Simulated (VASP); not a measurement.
A run of VASP 6.6.1 is set up as follows.

The input INCAR:

```
SYSTEM = FeSi
ALGO = Normal
EDIFF = 1E-6
ENCUT = 600
GGA = PE
GGA_COMPAT = .FALSE.
ISIF = 2
ISMEAR = -1
LASPH = .TRUE.
LCHARG = .FALSE.
LREAL = .FALSE.
LWAVE = .FALSE.
NBANDS = 34
NELM = 120
PREC = Accurate
SIGMA = 0.05
```

The input KPOINTS:

```
k-points
0
G
  7 7 7
  0 0 0
```

Contents of POSCAR:

```
FeSi
1.0
    4.5507000000      0.0000000000      0.0000000000
    0.0000000000      4.5507000000      0.0000000000
    0.0000000000      0.0000000000      4.5507000000
Fe Si
4 4
Direct
    0.1365200000      0.1365200000      0.1365200000
    0.3634800000      0.8634800000      0.6365200000
    0.6365200000      0.3634800000      0.8634800000
    0.8634800000      0.6365200000      0.3634800000
    0.8424000000      0.8424000000      0.8424000000
    0.6576000000      0.1576000000      0.3424000000
    0.3424000000      0.6576000000      0.1576000000
    0.1576000000      0.3424000000      0.6576000000
```

Potentials or basis: VASP PAW PBE potentials, release 64 (Fe, Si).

Run with:

```sh
$ cat potpaw_PBE.64/Fe/POTCAR potpaw_PBE.64/Si/POTCAR > POTCAR
$ mpirun -np 1 vasp_std > vasp.out
```

Q: Predict the band gap on the k mesh.

A: 0.14 eV (least direct gap 0.17 eV).

Q: Predict the largest force.

A: 0.255 eV/Å.

Q: Estimate the pressure.

A: -13.6 GPa.

Forces on the atoms (eV/Å):
```
Fe  -0.125 -0.125 -0.125
Fe   0.125  0.125 -0.125
Fe  -0.125  0.125  0.125
Fe   0.125 -0.125  0.125
Si  -0.147 -0.147 -0.147
Si   0.147  0.147 -0.147
Si  -0.147  0.147  0.147
Si   0.147 -0.147  0.147
```

Caveat: the cell stands under tension; an odd mesh through Γ misses points on the zone boundary, where band edges can lie.

The PBE single point behind this (8 atoms in its input) took 64 s (wall time) on one MPI rank of virtual AMD Turin. The host was shared, so the time is rough.
